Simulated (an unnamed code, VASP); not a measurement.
# Two plane-wave programs on SnTe

File INCAR:

```
SYSTEM = SnTe
  PREC = Accurate
  ENCUT = 520
  EDIFF = 1E-7
  ISMEAR = -1
  SIGMA = 0.05
  LREAL = .FALSE.
  LASPH = .TRUE.
  NELM = 80
  ALGO = Normal
  ISIF = 2
  LWAVE = .FALSE.
  LCHARG = .FALSE.
  GGA = CA
  NBANDS = 17
```

KPOINTS

```
regular mesh
0
G
  7 7 7
  0 0 0
```

File POSCAR:

```
SnTe
1.0
    0.0000000000      3.1717171644      3.1717171644
    3.1717171644      0.0000000000      3.1717171644
    3.1717171644      3.1717171644      0.0000000000
Te Sn
1 1
Direct
    0.5000000000      0.5000000000      0.5000000000
    0.0000000000      0.0000000000      0.0000000000
```

Contents of input.yaml:

```yaml
crystal:
  lattice:
    - [0.0, 3.1717171644, 3.1717171644]
    - [3.1717171644, 0.0, 3.1717171644]
    - [3.1717171644, 3.1717171644, 0.0]
  atoms:
    - { symbol: Te, position: [0.5, 0.5, 0.5] }
    - { symbol: Sn, position: [0.0, 0.0, 0.0] }
hamiltonian:
  xc: lda
  pseudopotentials: { kind: paw }
kpoints:
  mp_grid: { grid: [7, 7, 7] }
scf:
  occupations: { method: fermi_dirac, width: 0.05 }
output:
  forces: true
  stress: true
  eigenvalues: true
```

Alike in both runs: task single point; functional LDA; k mesh 7 × 7 × 7; occupations fermi-dirac, width 0.05 eV; no spin polarisation.

|  | VASP | unnamed code |
| --- | --- | --- |
| version | VASP 6.6.1 | unnamed code |
| potentials or method | VASP PAW LDA potentials, release 64 (Te, Sn_d) | unnamed-code PAW |
| plane-wave cutoff (eV) | 520 | 420 |
| valence electrons in the cell | 20 | 30 |

```csv
,VASP,unnamed code,unnamed code less VASP
pressure (GPa),-2.4,-2.4,-0.02
```

LDA's correlation is that of Perdew and Zunger in VASP and of Perdew and Wang (1992) in the unnamed code. VASP's potentials hold 20 valence electrons a cell and the unnamed code's 30, so a difference there can come from the potentials and not from the codes.

Spin-orbit coupling is off throughout.

How long it took:

- unnamed code: 1.1 s of wall time on 2 threads of an Arm Neoverse V1, started by `dft run input.yaml --threads 2 --pin off --max-ram 5632MiB --backend cpu --events-out ev --progress --plain --runs-dir out`.

Each run was timed once on a host shared with other jobs, which can slow it. A run may also have computed things that aren't shown. The unnamed code was a development build.
